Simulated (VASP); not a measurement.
**KRb4Pt2C4: single point with PBE**

System: KRb4Pt2C4, a slab with vacuum.

```
Rb Pt C K
1.0
     5.40589    0.00000    0.00000
    -2.70295    4.68164    0.00000
     0.00000    0.00000   21.94070
Rb Pt C K
4 2 4 1
Cartesian
  0.0000 3.1211 2.4609
  2.7040 1.5252 4.5584
  0.0033 3.0451 7.3981
  2.7072 1.4595 9.5449
  0.0000 0.0000 1.0000
  0.0023 -0.0598 6.1217
  0.0010 -0.0289 4.1303
  0.0004 -0.0118 2.8544
  0.0045 -0.1084 9.3806
  0.0036 -0.0909 8.1044
  2.7077 4.5646 12.2715
```

```yaml
Program: VASP 6.6.1
Task: single point
Functional: PBE
Potentials_or_basis: VASP PAW PBE potentials, release 64 (Rb_sv, Pt_sv_GW, C, K_sv)
Cutoff: 520 eV
k_mesh: 2 × 2 × 1
Occupations: fermi-dirac, width 0.1 eV
Spin: no spin polarisation
```

```yaml
Largest_force: 0.499 eV/Å
Band_gap_on_the_k_mesh: zero (an odd number of electrons rules out a gap without spin polarisation)
```

Forces in eV/Å, atoms in the order of the input:
```
Rb   0.001 -0.024 -0.498
Rb   0.000  0.002 -0.003
Rb  -0.001  0.001  0.000
Rb   0.000  0.001  0.003
Pt   0.000  0.006  0.453
Pt   0.000  0.001 -0.022
C    0.000 -0.002  0.050
C    0.000 -0.002 -0.023
C    0.000 -0.001  0.073
C    0.000  0.014 -0.047
K    0.000  0.003  0.013
```

Levels at points of the mesh, in eV from the Fermi level:
```csv
k point,band 44,band 45,band 46,band 47,band 48,band 49,band 50,band 51,band 52,band 53
"(0.00, 0.00, 0.00)",-2.58,-1.95,-1.95,-1.59,-1.58,-1.26,0.13,0.91,1.19,1.22
"(0.50, 0.00, 0.00)",-2.15,-1.95,-1.89,-1.67,-1.54,0.13,0.32,0.47,0.68,1.33
"(0.00, 0.50, 0.00)",-2.15,-1.94,-1.89,-1.67,-1.55,0.13,0.33,0.47,0.68,1.34
"(0.50, 0.50, 0.00)",-2.15,-1.95,-1.89,-1.67,-1.54,0.13,0.32,0.47,0.68,1.33
```

It took 12 min on 1 thread of AMD EPYC 7R43 64-Core Processor (Zen 3), on a shared host, peak memory 0.61 GiB.

Caveat: the k points lie up to 0.67 Å⁻¹ apart, too coarse for converged energies and pressures of a metal; there is no dipole correction, which matters where the two faces differ; spin-orbit coupling is left out, which moves the levels of the heavy elements.
